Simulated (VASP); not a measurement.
# Ga4As3P (P-43m) in VASP: single point with PBE

Aim: the single point of Ga4As3P with PBE.

Program: VASP 6.6.1. These are calculated values, not measurements. Logs are shortened: lines on timing, memory, paths and dates and some standing lists are left out, and cuts for length are marked.

## Step 1: The cell of the first run

It takes space group P-43m (No. 215, cubic). The conventional cell has a = 5.983 Å, b = 5.983 Å, c = 5.983 Å, α = 90.00°, β = 90.00°, γ = 90.00°. Ga (site symmetry 3m) has 1 P at 2.53 Å and 3 As at 2.57 Å within 3.3 Å. Within 3.3 Å of P (site symmetry -43m) lie 4 Ga at 2.53 Å and 6 As at 2.99 Å. Within 3.4 Å of As (site symmetry -42m) lie 4 Ga at 2.57 Å and 2 P at 2.99 Å.

The cell was generated, and may not be a known phase.

## Step 2: Single point, PBE

INCAR reads:

```
SYSTEM = Ga4As3P
PREC = Accurate
ENCUT = 500
EDIFF = 1E-6
ISMEAR = 0
SIGMA = 0.2
LREAL = .False.
LASPH = .True.
NELM = 120
ALGO = Normal
ISIF = 2
LWAVE = .False.
LCHARG = .False.
GGA = PE
NBANDS = 46
GGA_COMPAT = .False.
```

KPOINTS reads:

```
Automatic mesh
0
Gamma
  3 3 3
  0 0 0
```

POSCAR reads:

```
Ga4As3P
1.0
    5.9826331137      0.0000000000      0.0000000000
    0.0000000000      5.9826331137      0.0000000000
    0.0000000000      0.0000000000      5.9826331137
Ga P As
4 1 3
Direct
    0.7557237448      0.7557237448      0.2442762552
    0.7557237448      0.2442762552      0.7557237448
    0.2442762552      0.7557237448      0.7557237448
    0.2442762552      0.2442762552      0.2442762552
    0.0000000000      0.0000000000      0.0000000000
    0.0000000000      0.0000000000      0.5000000000
    0.0000000000      0.5000000000      0.0000000000
    0.5000000000      0.0000000000      0.0000000000
```

Potentials or basis: VASP PAW PBE potentials, release 64 (Ga_d, P, As).

Started as:

```sh
> cat potpaw_PBE.64/Ga_d/POTCAR potpaw_PBE.64/P/POTCAR potpaw_PBE.64/As/POTCAR > POTCAR
> mpirun -np 1 vasp_std > vasp.out
```

OUTCAR:

```text
SYSTEM = Ga4As3P
   PREC = Accurate
   ENCUT = 500
   EDIFF = 1E-6
   ISMEAR = 0
   LREAL = .False.
   LASPH = .True.
   NELM = 120
   ISIF = 2
   GGA = PE

 ion  position               nearest neighbor table
   1  0.756  0.756  0.244-   5 2.53   6 2.57   7 2.57   8 2.57
   2  0.756  0.244  0.756-   5 2.53   6 2.57   7 2.57   8 2.57
   3  0.244  0.756  0.756-   5 2.53   6 2.57   7 2.57   8 2.57
   4  0.244  0.244  0.244-   5 2.53   6 2.57   7 2.57   8 2.57
   5  0.000  0.000  0.000-   1 2.53   2 2.53   3 2.53   4 2.53
   6  0.000  0.000  0.500-   1 2.57   2 2.57   3 2.57   4 2.57
   7  0.000  0.500  0.000-   1 2.57   2 2.57   3 2.57   4 2.57
   8  0.500  0.000  0.000-   1 2.57   2 2.57   3 2.57   4 2.57

  LATTYP: Found a simple cubic cell.
 ALAT       =     5.9826331137

  Lattice vectors:

 A1 = (   5.9826331137,   0.0000000000,   0.0000000000)
 A2 = (   0.0000000000,   5.9826331137,   0.0000000000)
 A3 = (   0.0000000000,   0.0000000000,   5.9826331137)

Analysis of symmetry for initial positions (statically):
=====================================================================
 Subroutine PRICEL returns:
 Original cell was already a primitive cell.

 Routine SETGRP: Setting up the symmetry group for a
 simple cubic supercell.

 Subroutine GETGRP returns: Found 24 space group operations
 (whereof 24 operations were pure point group operations)
 out of a pool of 48 trial point group operations.

The static configuration has the point symmetry T_d .

Analysis of symmetry for dynamics (positions and initial velocities):
=====================================================================
 Subroutine PRICEL returns:
 Original cell was already a primitive cell.

 Routine SETGRP: Setting up the symmetry group for a
 simple cubic supercell.

 Subroutine GETGRP returns: Found 24 space group operations
 (whereof 24 operations were pure point group operations)
 out of a pool of 48 trial point group operations.

The dynamic configuration has the point symmetry T_d .

 Subroutine INISYM returns: Found 24 space group operations
 (whereof 24 operations are pure point group operations),
 and found     1 'primitive' translations

----------------------------------------------------------------------------------------

                                     Primitive cell

  volume of cell :     214.1298

  direct lattice vectors                    reciprocal lattice vectors
     5.982633114  0.000000000  0.000000000     0.167150481  0.000000000  0.000000000
     0.000000000  5.982633114  0.000000000     0.000000000  0.167150481  0.000000000
     0.000000000  0.000000000  5.982633114     0.000000000  0.000000000  0.167150481

  length of vectors
     5.982633114  5.982633114  5.982633114     0.167150481  0.167150481  0.167150481

  position of ions in fractional coordinates (direct lattice)
     0.755723745  0.755723745  0.244276255
     0.755723745  0.244276255  0.755723745
     0.244276255  0.755723745  0.755723745
     0.244276255  0.244276255  0.244276255
     0.000000000  0.000000000  0.000000000
     0.000000000  0.000000000  0.500000000
     0.000000000  0.500000000  0.000000000
     0.500000000  0.000000000  0.000000000

  ion indices of the primitive-cell ions
   primitive index   ion index
                 1           1
                 2           2
                 3           3
                 4           4
                 5           5
                 6           6
                 7           7
                 8           8

----------------------------------------------------------------------------------------

 KPOINTS: Automatic mesh

Automatic generation of k-mesh.
 Grid dimensions read from file:
 generate k-points for:    3    3    3

 Generating k-lattice:

  Cartesian coordinates                     Fractional coordinates (reciprocal lattice)
     0.055716827  0.000000000  0.000000000     0.333333333  0.000000000  0.000000000
     0.000000000  0.055716827  0.000000000     0.000000000  0.333333333  0.000000000
     0.000000000  0.000000000  0.055716827     0.000000000  0.000000000  0.333333333

  Length of vectors
     0.055716827  0.055716827  0.055716827

  Shift w.r.t. Gamma in fractional coordinates (k-lattice)
     0.000000000  0.000000000  0.000000000

 Subroutine IBZKPT returns following result:
 ===========================================

 Found      4 irreducible k-points:

 Following reciprocal coordinates:
            Coordinates               Weight
  0.000000  0.000000  0.000000      1.000000
  0.333333  0.000000  0.000000      6.000000
  0.333333  0.333333  0.000000     12.000000
  0.333333  0.333333  0.333333      8.000000
   k-points           NKPTS =      4   k-points in BZ     NKDIM =      4   number of bands    NBANDS=     46
   number of dos      NEDOS =    301   number of ions     NIONS =      8
   total plane-waves  NPLWV = 110592
   dimension x,y,z NGX =    48 NGY =   48 NGZ =   48
   dimension x,y,z NGXF=    96 NGYF=   96 NGZF=   96
   ions per type =               4   1   3
   NGX,Y,Z   is equivalent  to a cutoff of  13.34, 13.34, 13.34 a.u.
   NGXF,Y,Z  is equivalent  to a cutoff of  26.68, 26.68, 26.68 a.u.
 SYSTEM =  Ga4As3P
   PREC   = accura    normal or accurate (medium, high low for compatibility)
   ISTART =      0    job   : 0-new  1-cont  2-samecut
   ICHARG =      2    charge: 1-file 2-atom 10-const
   ISPIN  =      1    spin polarized calculation?
   LNONCOLLINEAR =      F non collinear calculations
   LSORBIT =      F    spin-orbit coupling
   LASPH  =      T    aspherical Exc in radial PAW
   ENCUT  =  500.0 eV  36.75 Ry    6.06 a.u.  10.91 10.91 10.91*2*pi/ulx,y,z
   NELM   =    120;   NELMIN=  2; NELMDL= -5     # of ELM steps
   EDIFF  = 0.1E-05   stopping-criterion for ELM
   LREAL  =      F    real-space projection
   EDIFFG = 0.1E-04   stopping-criterion for IOM
   NSW    =      0    number of steps for IOM
   IBRION =     -1    ionic relax: 0-MD 1-quasi-New 2-CG
   NFREE  =      0    steps in history (QN), initial steepest desc. (CG)
   ISIF   =      2    stress and relaxation
   ISYM   =      2    0-nonsym 1-usesym 2-fastsym
   POTIM  = 0.5000    time-step for ionic-motion
   TEBEG  =    0.0;   TEEND  =   0.0 temperature during run
   PSTRESS=    0.0 pullay stress
   NELECT =      72.0000    total number of electrons
   NUPDOWN=      -1.0000    fix difference up-down
   EMIN   =  10.00;   EMAX   =-10.00  energy-range for DOS
   EFERMI =   0.00;   METHOD = LEGACY
   ISMEAR =     0;   SIGMA  =   0.20  broadening in eV -4-tet -1-fermi 0-gaus
   EFERMI_NEDOS =   21; number of points for ismear=-14 and -15
   IALGO  =     38    algorithm
   IMIX   =      4    mixing-type and parameters
     AMIX     =   0.40;   BMIX     =  1.00
     AMIX_MAG =   1.60;   BMIX_MAG =  1.00
  volume/ion in A,a.u.               =      26.77       180.63
  Fermi-wavevector in a.u.,A,eV,Ry     =   1.138396  2.151256 17.632403  1.295945
  Thomas-Fermi vector in A             =   2.275100
   LORBIT       =      0    0 simple, 1 ext, 2 COOP (PROOUT), +10 PAW based schemes
   GGA     = PE    functional components
   LHFCALC =     F    Hartree Fock is set to
   AEXX    =    0.0000 exact exchange contribution
   IVDW    =     0    specifies the selected vdW correction
   LEPSILON=     F    determine dielectric tensor
   LRPA    =     F    only Hartree local field effects (RPA)
 non-spin polarized calculation
 Gauss-broadening in eV      SIGMA  =   0.20
  energy-cutoff  :      500.00
  volume of cell :      214.13
 maximum number of plane-waves:      5454
 NGX is ok and might be reduce to    48

 number of electron      72.0000036 magnetization

 Free energy of the ion-electron system (eV)
  ---------------------------------------------------
  ext. energy  EPLUGINS =         0.00000000
  ---------------------------------------------------
  free energy    TOTEN  =       -29.04798199 eV

  energy without entropy =      -28.99643556  energy(sigma->0) =      -29.02220877

 E-fermi :   2.9824     XC(G=0):  -8.7274

 val. band max:        2.8361579927   @ k =   0.3333   0.3333   0.3333
 cond. band min:       3.1477657462   @ k =   0.3333   0.3333   0.0000
 fundamental gap:      0.3116077535
 Fermi energy:         2.9823949490

 k-point     1 :       0.0000    0.0000    0.0000
  band No.  band energies     occupation
      1     -12.0253      2.00000
      2     -12.0253      2.00000
      3     -12.0029      2.00000
      4     -11.9484      2.00000
      5     -11.9484      2.00000
      6     -11.9484      2.00000
[... 38 lines left out ...]
     45       6.7254      0.00000
     46       6.7254      0.00000

 k-point     2 :       0.3333    0.0000    0.0000
  band No.  band energies     occupation
      1     -12.0208      2.00000
      2     -12.0119      2.00000
      3     -12.0010      2.00000
      4     -11.9578      2.00000
      5     -11.9432      2.00000
      6     -11.9432      2.00000
[... 38 lines left out ...]
     45       6.6309      0.00000
     46       7.1485      0.00000

 k-point     3 :       0.3333    0.3333    0.0000
  band No.  band energies     occupation
      1     -12.0127      2.00000
      2     -12.0062      2.00000
      3     -11.9999      2.00000
      4     -11.9676      2.00000
      5     -11.9413      2.00000
      6     -11.9412      2.00000
[... 38 lines left out ...]
     45       7.7984      0.00000
     46       7.9061      0.00000

 k-point     4 :       0.3333    0.3333    0.3333
  band No.  band energies     occupation
      1     -12.0054      2.00000
      2     -12.0054      2.00000
      3     -12.0001      2.00000
      4     -11.9776      2.00000
      5     -11.9398      2.00000
      6     -11.9398      2.00000
[... 38 lines left out ...]
     45       7.3486      0.00000
     46       7.7473      0.00000

------------------------ aborting loop because EDIFF is reached ----------------------------------------

  FORCE on cell =-STRESS in cart. coord.  units (eV):
  Direction    XX          YY          ZZ          XY          YZ          ZX
  --------------------------------------------------------------------------------------
  -------------------------------------------------------------------------------------
  Total        0.8129497      0.8129497      0.8129497      0.0000000      0.0000000     -0.0000000
  in kB        6.0827108      6.0827108      6.0827108      0.0000000      0.0000000     -0.0000000
  external PRESSURE =       6.0827108 kB  Pullay stress =       0.0000000 kB

 VOLUME and BASIS-vectors are now :
 -----------------------------------------------------------------------------
  energy-cutoff  :      500.00
  volume of cell :      214.13
      direct lattice vectors                 reciprocal lattice vectors
     5.982633114  0.000000000  0.000000000     0.167150481  0.000000000  0.000000000
     0.000000000  5.982633114  0.000000000     0.000000000  0.167150481  0.000000000
     0.000000000  0.000000000  5.982633114     0.000000000  0.000000000  0.167150481

 POSITION                                       TOTAL-FORCE (eV/Angst)
 -----------------------------------------------------------------------------------
      4.52122      4.52122      1.46142         0.002428      0.002428     -0.002428
      4.52122      1.46142      4.52122         0.002428     -0.002428      0.002428
      1.46142      4.52122      4.52122        -0.002428      0.002428      0.002428
      1.46142      1.46142      1.46142        -0.002428     -0.002428     -0.002428
      0.00000      0.00000      0.00000        -0.000000      0.000000     -0.000000
      0.00000      0.00000      2.99132        -0.000000     -0.000000      0.000000
      0.00000      2.99132      0.00000        -0.000000      0.000000      0.000000
      2.99132      0.00000      0.00000        -0.000000      0.000000     -0.000000
 -----------------------------------------------------------------------------------
    total drift:                               -0.000000     -0.000000      0.000000

  FREE ENERGIE OF THE ION-ELECTRON SYSTEM (eV)
  ---------------------------------------------------
  free  energy   TOTEN  =       -29.0479819868 eV

  energy  without entropy=      -28.9964355558  energy(sigma->0) =      -29.02220877
```

Run time: 48 s. Hardware: 1 thread of Intel Xeon 8481C, shared host; peak memory 0.33 GiB.

Results:

- Free energy: -29.0480 eV
- Pressure: 0.6 GPa
- Largest force: 0.004 eV/Å
- Band gap on the k mesh: zero (bands 36 and 37 overlap by 0.75 eV)

Forces on the atoms (eV/Å):
```
Ga   0.002  0.002 -0.002
Ga   0.002 -0.002  0.002
Ga  -0.002  0.002  0.002
Ga  -0.002 -0.002 -0.002
P    0.000  0.000  0.000
As   0.000  0.000  0.000
As   0.000  0.000  0.000
As   0.000  0.000  0.000
```

Caveat: semilocal functionals underestimate gaps, and a narrow one can read as zero.

The gap in the log of VASP goes by the Fermi energy; the results here count the filled bands.